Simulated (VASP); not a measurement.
Here is a VASP 6.6.1 calculation.

INCAR

```
ALGO = Normal
EDIFF = 1E-6
ENCUT = 520
GGA = PS
ISIF = 2
ISMEAR = 0
LASPH = True
LCHARG = False
LREAL = False
LWAVE = False
NBANDS = 23
NELM = 100
PREC = Accurate
SIGMA = 0.05
```

The input KPOINTS:

```
k-points
0
Gamma
  4 4 4
```

The input POSCAR:

```
AcSi
1.0
    2.2933357102     -6.0602216233      0.0000000000
    2.2933357102      6.0602216233      0.0000000000
    0.0000000000      0.0000000000      4.5195238566
Ac Si
2 2
Direct
    0.8547500000      0.1452500000      0.2500000000
    0.1452500000      0.8547500000      0.7500000000
    0.5640000000      0.4360000000      0.2500000000
    0.4360000000      0.5640000000      0.7500000000
```

Potentials or basis: VASP PAW PBE potentials, release 64 (Ac, Si).

Run with:

```bash
$ cat potpaw_PBE.64/Ac/POTCAR potpaw_PBE.64/Si/POTCAR > POTCAR
$ mpirun -np 1 vasp_std > vasp.out
```

Task: Predict the pressure.

Result: -6.5 GPa.

Task: Predict the band gap on the k mesh.

Result: Zero (bands 15 and 16 overlap by 1.19 eV).

Task: Estimate the largest force.

Result: 0.577 eV/Å.

Forces in eV/Å, atoms in the order of the input:
```
Ac   0.000 -0.577  0.000
Ac   0.000  0.577  0.000
Si   0.000  0.232  0.000
Si   0.000 -0.232  0.000
```

Caveat: the k points lie up to 0.37 Å⁻¹ apart, too coarse for converged energies and pressures of a metal; the PAW data sets were made with another functional, which shifts forces and pressure a little; spin-orbit coupling is left out, which moves the levels of the heavy elements.

The PBEsol single point behind this (4 atoms in its input) needed 68 s of wall time on one MPI rank of Intel Xeon Platinum 8488C (Sapphire Rapids). The host was shared, so the time is rough.
